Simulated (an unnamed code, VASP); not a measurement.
# As: VASP beside the unnamed code

File INCAR:

```
SYSTEM = As
ALGO = Normal ; DIPOL = 0.5 0.5 0.624
EDIFF = 1E-6 ; ENCUT = 400
GGA = PE ; GGA_COMPAT = .False.
IDIPOL = 3 ; ISIF = 2
ISMEAR = 0 ; IVDW = 12
LASPH = .True. ; LCHARG = .True.
LDIPOL = .True. ; LELF = .True.
LREAL = .False. ; LVACPOTAV = .True.
LVHAR = .True. ; LWAVE = .False.
NBANDS = 22 ; NELM = 120
NELMDL = -8 ; PREC = Accurate
SIGMA = 0.04
```

KPOINTS

```
k-points
0
Gamma
  12 12 1
  0 0 0
```

The input POSCAR:

```
As
1.0
    3.6093869210      0.0000000000      0.0000000000
   -1.8046934605      3.1258207657      0.0000000000
    0.0000000000      0.0000000000     22.5000000000
As
2
Direct
    0.3333333333      0.6666666667      0.5937970551
    0.0000000000      0.0000000000      0.6551642066
```

Input for the unnamed code:

```yaml
crystal:
  lattice:
    - [3.609386921, 0.0, 0.0]
    - [-1.8046934605, 3.1258207657, 0.0]
    - [0.0, 0.0, 22.5]
  atoms:
    - { symbol: As, position: [0.3333333333, 0.6666666667, 0.5937970551] }
    - { symbol: As, position: [0.0, 0.0, 0.6551642066] }
basis:
  ecutwfc: 420
kpoints:
  mp_grid: { grid: [12, 12, 1] }
hamiltonian:
  xc: pbe
  dispersion: d3bj
scf:
  occupations: { method: gaussian, width: 0.04 }
  n_extra_bands: 6
  max_iter: 160
output:
  forces: true
  eigenvalues: true
efield:
  axis: 3
  dipole_correction: true
```

Alike in both runs: task single point; functional PBE; dispersion D3(BJ); k mesh 12 × 12 × 1; occupations gaussian, width 0.04 eV; no spin polarisation.

```csv
,VASP,unnamed code
version,VASP 6.6.1,unnamed code
potentials or method,"VASP PAW PBE potentials, release 64 (As_d)","scalar-relativistic, plane waves, PAW"
plane-wave cutoff (eV),400,420
valence electrons in the cell,30,30
```

|  | VASP | unnamed code | unnamed code less VASP |
| --- | --- | --- | --- |
| gap on the k mesh at the Fermi level (eV) | 1.69 | 1.68 | -0.004 |
| least direct gap on the mesh (eV) | 1.96 | 1.96 | +0.005 |
| rms of the force components (eV/Å) | 0.067 | 0.051 | -0.0165 |

Atom by atom the forces differ by 0.017 eV/Å (rms over components).

How long it took:

- unnamed code: 1.6 s of wall time on 2 threads of an AMD EPYC 9R45 (Zen 5), started by `dft run input.yaml --threads 2 --pin off --max-ram 5120MiB --backend cpu --events-out ev --progress --plain --runs-dir out`.

Each run was timed once on a shared host, so it is rough. A time includes anything else that the run computed. The unnamed code was a development build.
